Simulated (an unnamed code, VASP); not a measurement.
## Two plane-wave programs on AlCu3

Contents of INCAR:

```
ALGO = Fast
EDIFF = 1E-6
EDIFFG = -0.005
ENCUT = 600
GGA = CA
IBRION = 2
ISIF = 3
ISMEAR = 0
LASPH = True
LCHARG = False
LREAL = False
LWAVE = False
NELM = 100
NSW = 100
PREC = Accurate
SIGMA = 0.1
```

The input KPOINTS:

```
k-points
0
Gamma
  12 12 8
```

File POSCAR:

```
AlCu3
1.0
    5.1379173640      0.0000000000      0.0000000000
   -2.5689586820      4.4495669597      0.0000000000
    0.0000000000      0.0000000000      4.2061400600
Al Cu
2 6
Direct
    0.6666666700      0.3333333300      0.2500000000
    0.3333333300      0.6666666700      0.7500000000
    0.3310647100      0.1655323600      0.7500000000
    0.8344676400      0.1655323600      0.7500000000
    0.8344676400      0.6689352900      0.7500000000
    0.6689352900      0.8344676400      0.2500000000
    0.1655323600      0.8344676400      0.2500000000
    0.1655323600      0.3310647100      0.2500000000
```

Input for the unnamed code:

```yaml
crystal:
  lattice:
    - [5.137917364, 0.0, 0.0]
    - [-2.568958682, 4.4495669597, 0.0]
    - [0.0, 0.0, 4.20614006]
  atoms:
    - { symbol: Al, position: [0.66666667, 0.33333333, 0.25] }
    - { symbol: Al, position: [0.33333333, 0.66666667, 0.75] }
    - { symbol: Cu, position: [0.33106471, 0.16553236, 0.75] }
    - { symbol: Cu, position: [0.83446764, 0.16553236, 0.75] }
    - { symbol: Cu, position: [0.83446764, 0.66893529, 0.75] }
    - { symbol: Cu, position: [0.66893529, 0.83446764, 0.25] }
    - { symbol: Cu, position: [0.16553236, 0.83446764, 0.25] }
    - { symbol: Cu, position: [0.16553236, 0.33106471, 0.25] }
basis:
  ecutwfc: 420
kpoints:
  mp_grid: { grid: [12, 12, 8] }
hamiltonian:
  xc: lda
scf:
  occupations: { method: gaussian, width: 0.1 }
output:
  forces: true
  stress: true
  eigenvalues: true
  write_density: true
  write_potential: true
  elf: true
  volumetric_format: npy
relax:
  adjacent_minimum: "off"
  f_tol: 0.005
  max_steps: 80
  cell: { stress_tol: 0.05 }
```

Alike in both runs: task relaxation of cell and atoms; functional LDA; k mesh 12 × 12 × 8; occupations gaussian, width 0.1 eV; no spin polarisation.

```csv
,VASP,unnamed code
version,VASP 6.6.1,unnamed code
potentials or method,"VASP PAW LDA potentials, release 64 (Al, Cu)","scalar-relativistic, plane waves, PAW"
plane-wave cutoff (eV),600,420
valence electrons in the cell,72,120
```

VASP gave:

* gap on the k mesh at the Fermi level, each at its own relaxed structure (eV): none
* relaxed volume (Å³/atom): 11.59
* relaxed length of the cell vector where the two differ most in proportion (Å): 4.136

**Question.** What did the unnamed code give for the same quantities?

**Answer.** gap on the k mesh at the Fermi level, each at its own relaxed structure (eV): none; relaxed volume (Å³/atom): 11.54; relaxed length of the cell vector where the two differ most in proportion (Å): 4.130.

LDA's correlation is that of Perdew and Zunger in VASP and of Perdew and Wang (1992) in the unnamed code. A gap of «none» marks a metal or a gap that the smearing closes. VASP's potentials hold 72 valence electrons a cell and the unnamed code's 120, so a difference there can come from the potentials and not from the codes.

Time and hardware:

|  | unnamed code | VASP |
| --- | --- | --- |
| wall time | 139 s | not given |
| run on | 2 threads | 1 core |
| processor | virtual AMD Turin (Zen 5) | virtual AMD Turin |
| launch command | `dft run input.yaml --threads 2 --pin off --max-ram 6144MiB --backend cpu --events-out ev --progress --plain --runs-dir out` | `mpirun -np 1 vasp_std > vasp.out` |

Each time is that of a single run on a host shared with other jobs, which can slow it. The unnamed code's time covers its whole relaxation, of 6 steps. The unnamed code was a development build. These times show the scale of the cost.
